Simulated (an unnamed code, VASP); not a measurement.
# One calculation of La, two programs

```
La
1.0
     3.57596    0.00000    0.00000
    -1.78798    3.09688    0.00000
     0.00000    0.00000    5.91635
La
2
Direct
  0.33333 0.66667 0.25000
  0.66667 0.33333 0.75000
```

Alike in both runs: functional LDA; k mesh 14 × 14 × 8; occupations fermi-dirac, width 0.1 eV; no spin polarisation.

The unnamed code relaxed the structure, and its values are those at the end. VASP's run is a single point on that final structure, the one shown.

|  | VASP | unnamed code |
| --- | --- | --- |
| version | VASP 6.6.1 | unnamed code |
| potentials or method | VASP PAW LDA potentials, release 64 (La) | PAW with the unnamed code's default frozen-core files, scalar-relativistic |
| plane-wave cutoff (eV) | 520 | 420 |
| valence electrons in the cell | 22 | 22 |

The unnamed code gave:

| Quantity | Value |
| --- | --- |
| pressure (GPa) | 0.0 |

Which values does VASP return?

Pressure (GPa): -0.1.

LDA's correlation is that of Perdew and Zunger in VASP and of Perdew and Wang (1992) in the unnamed code.

Neither program's run includes spin-orbit coupling.

How long it took:

|  | unnamed code | VASP |
| --- | --- | --- |
| wall time | 44 s | not given |
| run on | 1 thread | 1 core |
| processor | Arm Neoverse V2 | Intel Xeon Platinum 8488C (Sapphire Rapids) |
| launch command | `dft run input.yaml --threads 1 --pin off --max-ram 2560MiB --backend cpu --events-out ev --progress --plain --runs-dir out` | `mpirun -np 1 vasp_std > vasp.out` |

Each time is that of a single run on a shared host, so it is rough. The unnamed code's time covers its whole relaxation, of 6 steps. The unnamed code was a development build.
